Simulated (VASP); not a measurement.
# MnInI3 (Pm-3m) in VASP: single point with r2SCAN

Aim: the single point of MnInI3 with r2SCAN.

All numbers are computed with VASP 6.6.1; they aren't measurements. Logs are shortened: lines on timing, memory, paths and dates and some standing lists are left out, and cuts for length are marked.

**1. The cell of the first run**

Symmetry: Pm-3m, No. 221, cubic system. Conventional cell: a = 6.229 Å, b = 6.229 Å, c = 6.229 Å, α = 90.00°, β = 90.00°, γ = 90.00°. Within 4.1 Å of In (site symmetry m-3m) lie 6 I at 3.11 Å. Within 4.1 Å of I (site symmetry 4/mmm) lie 2 In at 3.11 Å. Within 5.8 Å of Mn (site symmetry m-3m) lie 12 I at 4.40 Å and 8 In at 5.39 Å.

**2. Single point, r2SCAN**

Input file POSCAR:

```
MnInI3
1.0
    6.2290380000      0.0000000000      0.0000000000
    0.0000000000      6.2290380000      0.0000000000
    0.0000000000      0.0000000000      6.2290380000
In I Mn
1 3 1
Direct
    0.5000000000      0.5000000000      0.5000000000
    0.0000000000      0.5000000000      0.5000000000
    0.5000000000      0.0000000000      0.5000000000
    0.5000000000      0.5000000000      0.0000000000
    0.0000000000      0.0000000000      0.0000000000
```

Input file INCAR.step1:

```
SYSTEM = MnInI3
PREC = Accurate
ENCUT = 520
ISMEAR = -1
SIGMA = 0.1
LREAL = .False.
LASPH = .True.
NELM = 60
NBANDS = 32
GGA = PE
ALGO = Normal
EDIFF = 1E-4
LWAVE = .True.
LCHARG = .False.
```

Input file INCAR.step2:

```
SYSTEM = MnInI3
PREC = Accurate
ENCUT = 520
EDIFF = 1E-7
ISMEAR = -1
SIGMA = 0.1
LREAL = .False.
LASPH = .True.
NELM = 60
ALGO = Normal
ISIF = 2
LWAVE = .False.
LCHARG = .False.
METAGGA = R2SCAN
LMIXTAU = .True.
NBANDS = 32
ISTART = 1
```

Input file KPOINTS:

```
Automatic mesh
0
Gamma
  6 6 6
  0 0 0
```

Potentials or basis: VASP PAW PBE potentials, release 64 (In_d, I, Mn_pv).

Command:

```sh
$ cat potpaw_PBE.64/In_d/POTCAR potpaw_PBE.64/I/POTCAR potpaw_PBE.64/Mn_pv/POTCAR > POTCAR
$ cp INCAR.step1 INCAR
$ mpirun -np 1 vasp_std > vasp.out
$ cp INCAR.step2 INCAR
$ mpirun -np 1 vasp_std > vasp.out
```

OUTCAR:

```text
SYSTEM = MnInI3
   PREC = Accurate
   ENCUT = 520
   EDIFF = 1E-7
   ISMEAR = -1
   LREAL = .False.
   LASPH = .True.
   NELM = 60
   ISIF = 2
   METAGGA = R2SCAN
   ISTART = 1

 ion  position               nearest neighbor table
   1  0.500  0.500  0.500-   2 3.11   3 3.11   4 3.11   4 3.11   3 3.11   2 3.11
   2  0.000  0.500  0.500-   1 3.11   1 3.11
   3  0.500  0.000  0.500-   1 3.11   1 3.11
   4  0.500  0.500  0.000-   1 3.11   1 3.11
   5  0.000  0.000  0.000-

  LATTYP: Found a simple cubic cell.
 ALAT       =     6.2290380000

  Lattice vectors:

 A1 = (   6.2290380000,   0.0000000000,   0.0000000000)
 A2 = (   0.0000000000,   6.2290380000,   0.0000000000)
 A3 = (   0.0000000000,   0.0000000000,   6.2290380000)

Analysis of symmetry for initial positions (statically):
=====================================================================
 Subroutine PRICEL returns:
 Original cell was already a primitive cell.

 Routine SETGRP: Setting up the symmetry group for a
 simple cubic supercell.

 Subroutine GETGRP returns: Found 48 space group operations
 (whereof 48 operations were pure point group operations)
 out of a pool of 48 trial point group operations.

The static configuration has the point symmetry O_h .

Analysis of symmetry for dynamics (positions and initial velocities):
=====================================================================
 Subroutine PRICEL returns:
 Original cell was already a primitive cell.

 Routine SETGRP: Setting up the symmetry group for a
 simple cubic supercell.

 Subroutine GETGRP returns: Found 48 space group operations
 (whereof 48 operations were pure point group operations)
 out of a pool of 48 trial point group operations.

The dynamic configuration has the point symmetry O_h .

 Subroutine INISYM returns: Found 48 space group operations
 (whereof 48 operations are pure point group operations),
 and found     1 'primitive' translations

----------------------------------------------------------------------------------------

                                     Primitive cell

  volume of cell :     241.6924

  direct lattice vectors                    reciprocal lattice vectors
     6.229038000  0.000000000  0.000000000     0.160538433  0.000000000  0.000000000
     0.000000000  6.229038000  0.000000000     0.000000000  0.160538433  0.000000000
     0.000000000  0.000000000  6.229038000     0.000000000  0.000000000  0.160538433

  length of vectors
     6.229038000  6.229038000  6.229038000     0.160538433  0.160538433  0.160538433

  position of ions in fractional coordinates (direct lattice)
     0.500000000  0.500000000  0.500000000
     0.000000000  0.500000000  0.500000000
     0.500000000  0.000000000  0.500000000
     0.500000000  0.500000000  0.000000000
     0.000000000  0.000000000  0.000000000

  ion indices of the primitive-cell ions
   primitive index   ion index
                 1           1
                 2           2
                 3           3
                 4           4
                 5           5

----------------------------------------------------------------------------------------

 KPOINTS: Automatic mesh

Automatic generation of k-mesh.
 Grid dimensions read from file:
 generate k-points for:    6    6    6

 Generating k-lattice:

  Cartesian coordinates                     Fractional coordinates (reciprocal lattice)
     0.026756406  0.000000000  0.000000000     0.166666667  0.000000000  0.000000000
     0.000000000  0.026756406  0.000000000     0.000000000  0.166666667  0.000000000
     0.000000000  0.000000000  0.026756406     0.000000000  0.000000000  0.166666667

  Length of vectors
     0.026756406  0.026756406  0.026756406

  Shift w.r.t. Gamma in fractional coordinates (k-lattice)
     0.000000000  0.000000000  0.000000000

 Subroutine IBZKPT returns following result:
 ===========================================

 Found     20 irreducible k-points:

 Following reciprocal coordinates:
            Coordinates               Weight
  0.000000  0.000000  0.000000      1.000000
  0.166667  0.000000  0.000000      6.000000
  0.333333  0.000000  0.000000      6.000000
  0.500000  0.000000  0.000000      3.000000
  0.166667  0.166667  0.000000     12.000000
  0.333333  0.166667  0.000000     24.000000
[... 12 lines left out ...]
  0.500000  0.500000  0.333333      6.000000
  0.500000  0.500000  0.500000      1.000000
   k-points           NKPTS =     20   k-points in BZ     NKDIM =     20   number of bands    NBANDS=     32
   number of dos      NEDOS =    301   number of ions     NIONS =      5
   total plane-waves  NPLWV = 110592
   dimension x,y,z NGX =    48 NGY =   48 NGZ =   48
   dimension x,y,z NGXF=    96 NGYF=   96 NGZF=   96
   ions per type =               1   3   1
   NGX,Y,Z   is equivalent  to a cutoff of  12.81, 12.81, 12.81 a.u.
   NGXF,Y,Z  is equivalent  to a cutoff of  25.62, 25.62, 25.62 a.u.
 SYSTEM =  MnInI3
   PREC   = accura    normal or accurate (medium, high low for compatibility)
   ISTART =      1    job   : 0-new  1-cont  2-samecut
   ICHARG =      0    charge: 1-file 2-atom 10-const
   ISPIN  =      1    spin polarized calculation?
   LNONCOLLINEAR =      F non collinear calculations
   LSORBIT =      F    spin-orbit coupling
   LASPH  =      T    aspherical Exc in radial PAW
   ENCUT  =  520.0 eV  38.22 Ry    6.18 a.u.  11.58 11.58 11.58*2*pi/ulx,y,z
   NELM   =     60;   NELMIN=  2; NELMDL=  0     # of ELM steps
   EDIFF  = 0.1E-06   stopping-criterion for ELM
   LREAL  =      F    real-space projection
   EDIFFG = 0.1E-05   stopping-criterion for IOM
   NSW    =      0    number of steps for IOM
   IBRION =     -1    ionic relax: 0-MD 1-quasi-New 2-CG
   NFREE  =      0    steps in history (QN), initial steepest desc. (CG)
   ISIF   =      2    stress and relaxation
   ISYM   =      2    0-nonsym 1-usesym 2-fastsym
   POTIM  = 0.5000    time-step for ionic-motion
   TEBEG  =    0.0;   TEEND  =   0.0 temperature during run
   PSTRESS=    0.0 pullay stress
   NELECT =      47.0000    total number of electrons
   NUPDOWN=      -1.0000    fix difference up-down
   EMIN   =  10.00;   EMAX   =-10.00  energy-range for DOS
   EFERMI =   0.00;   METHOD = LEGACY
   ISMEAR =    -1;   SIGMA  =   0.10  broadening in eV -4-tet -1-fermi 0-gaus
   EFERMI_NEDOS =   21; number of points for ismear=-14 and -15
   IALGO  =     38    algorithm
   IMIX   =      4    mixing-type and parameters
     AMIX     =   0.40;   BMIX     =  1.00
     AMIX_MAG =   1.60;   BMIX_MAG =  1.00
  volume/ion in A,a.u.               =      48.34       326.20
  Fermi-wavevector in a.u.,A,eV,Ry     =   0.948462  1.792333 12.239524  0.899580
  Thomas-Fermi vector in A             =   2.076652
   LORBIT       =      0    0 simple, 1 ext, 2 COOP (PROOUT), +10 PAW based schemes
   METAGGA = R2SCAN    functional components
   LHFCALC =     F    Hartree Fock is set to
   AEXX    =    0.0000 exact exchange contribution
   IVDW    =     0    specifies the selected vdW correction
   LEPSILON=     F    determine dielectric tensor
   LRPA    =     F    only Hartree local field effects (RPA)
 non-spin polarized calculation
  energy-cutoff  :      520.00
  volume of cell :      241.69
 maximum number of plane-waves:      6619
 NGX is ok and might be reduce to    48
   NGX = 23   NGY = 23   NGZ = 23

 number of electron      46.9999939 magnetization

 Free energy of the ion-electron system (eV)
  ---------------------------------------------------
  ext. energy  EPLUGINS =         0.00000000
  ---------------------------------------------------
  free energy    TOTEN  =      -105.30426651 eV

  energy without entropy =     -104.87398630  energy(sigma->0) =     -105.08912641

 E-fermi :   1.6684     XC(G=0):  -7.5672

 val. band max:        1.6451595014   @ k =   0.5000   0.5000   0.5000
 cond. band min:       1.6745973417   @ k =   0.5000   0.1667   0.0000
 fundamental gap:      0.0294378403
 Fermi energy:         1.6683574338

 k-point     1 :       0.0000    0.0000    0.0000
  band No.  band energies     occupation
      1     -47.5187      2.00000
      2     -47.5187      2.00000
      3     -47.5182      2.00000
      4     -13.5312      2.00000
      5     -13.5312      2.00000
      6     -13.3964      2.00000
[... 24 lines left out ...]
     31       6.8931      0.00000
     32       6.8932      0.00000

 k-point     2 :       0.1667    0.0000    0.0000
  band No.  band energies     occupation
      1     -47.5187      2.00000
      2     -47.5187      2.00000
      3     -47.5182      2.00000
      4     -13.5311      2.00000
      5     -13.5210      2.00000
      6     -13.3966      2.00000
[... 24 lines left out ...]
     31       7.0870      0.00000
     32       7.1417      0.00000

 k-point     3 :       0.3333    0.0000    0.0000
  band No.  band energies     occupation
      1     -47.5187      2.00000
      2     -47.5187      2.00000
      3     -47.5182      2.00000
      4     -13.5311      2.00000
      5     -13.5003      2.00000
      6     -13.3971      2.00000
[... 24 lines left out ...]
     31       6.0756      0.00000
     32       7.2448      0.00000

 k-point     4 :       0.5000    0.0000    0.0000
  band No.  band energies     occupation
      1     -47.5187      2.00000
      2     -47.5187      2.00000
      3     -47.5182      2.00000
      4     -13.5310      2.00000
      5     -13.4899      2.00000
      6     -13.3974      2.00000
[... 514 lines left out ...]
     31       5.7750      0.00000
     32       6.0539      0.00000

 k-point    19 :       0.5000    0.5000    0.3333
  band No.  band energies     occupation
      1     -47.5187      2.00000
      2     -47.5187      2.00000
      3     -47.5182      2.00000
      4     -13.4770      2.00000
      5     -13.4652      2.00000
      6     -13.3984      2.00000
[... 24 lines left out ...]
     31       6.2069      0.00000
     32       6.2072      0.00000

 k-point    20 :       0.5000    0.5000    0.5000
  band No.  band energies     occupation
      1     -47.5187      2.00000
      2     -47.5187      2.00000
      3     -47.5182      2.00000
      4     -13.4652      2.00000
      5     -13.4652      2.00000
      6     -13.3983      2.00000
[... 24 lines left out ...]
     31       6.5083      0.00000
     32       6.5083      0.00000

------------------------ aborting loop because EDIFF is reached ----------------------------------------

  FORCE on cell =-STRESS in cart. coord.  units (eV):
  Direction    XX          YY          ZZ          XY          YZ          ZX
  --------------------------------------------------------------------------------------
  -------------------------------------------------------------------------------------
  Total       -3.3633807     -3.3633807     -3.3633807     -0.0000000      0.0000000      0.0000000
  in kB      -22.2958310    -22.2958310    -22.2958310     -0.0000000      0.0000000      0.0000000
  external PRESSURE =     -22.2958310 kB  Pullay stress =       0.0000000 kB

 VOLUME and BASIS-vectors are now :
 -----------------------------------------------------------------------------
  energy-cutoff  :      520.00
  volume of cell :      241.69
      direct lattice vectors                 reciprocal lattice vectors
     6.229038000  0.000000000  0.000000000     0.160538433  0.000000000  0.000000000
     0.000000000  6.229038000  0.000000000     0.000000000  0.160538433  0.000000000
     0.000000000  0.000000000  6.229038000     0.000000000  0.000000000  0.160538433

 POSITION                                       TOTAL-FORCE (eV/Angst)
 -----------------------------------------------------------------------------------
      3.11452      3.11452      3.11452         0.000000      0.000000      0.000000
      0.00000      3.11452      3.11452         0.000000      0.000000      0.000000
      3.11452      0.00000      3.11452         0.000000      0.000000      0.000000
      3.11452      3.11452      0.00000         0.000000      0.000000      0.000000
      0.00000      0.00000      0.00000         0.000000      0.000000      0.000000
 -----------------------------------------------------------------------------------
    total drift:                                0.000000     -0.000000     -0.000000

  FREE ENERGIE OF THE ION-ELECTRON SYSTEM (eV)
  ---------------------------------------------------
  free  energy   TOTEN  =      -105.3042665126 eV

  energy  without entropy=     -104.8739863039  energy(sigma->0) =     -105.08912641
```

It took 9.2 min on 1 thread of Intel Xeon Platinum 8559C (Emerald Rapids), shared host; peak memory 0.46 GiB.

What came out:

* Free energy: -105.3043 eV
* Pressure: -2.2 GPa

Caveat: the PAW data sets were made with another functional, which shifts forces and pressure a little; spin-orbit coupling is left out, which moves the levels of the heavy elements; an odd number of electrons without spin polarisation forces a metal; a magnetic or distorted state may lie lower; the run has no spin polarisation; semilocal functionals often make such compounds metallic where correlation or magnetic order opens a gap, which also shifts bond lengths. Spin polarisation is off, so any magnetic state and its effect on volume and gap are missing.
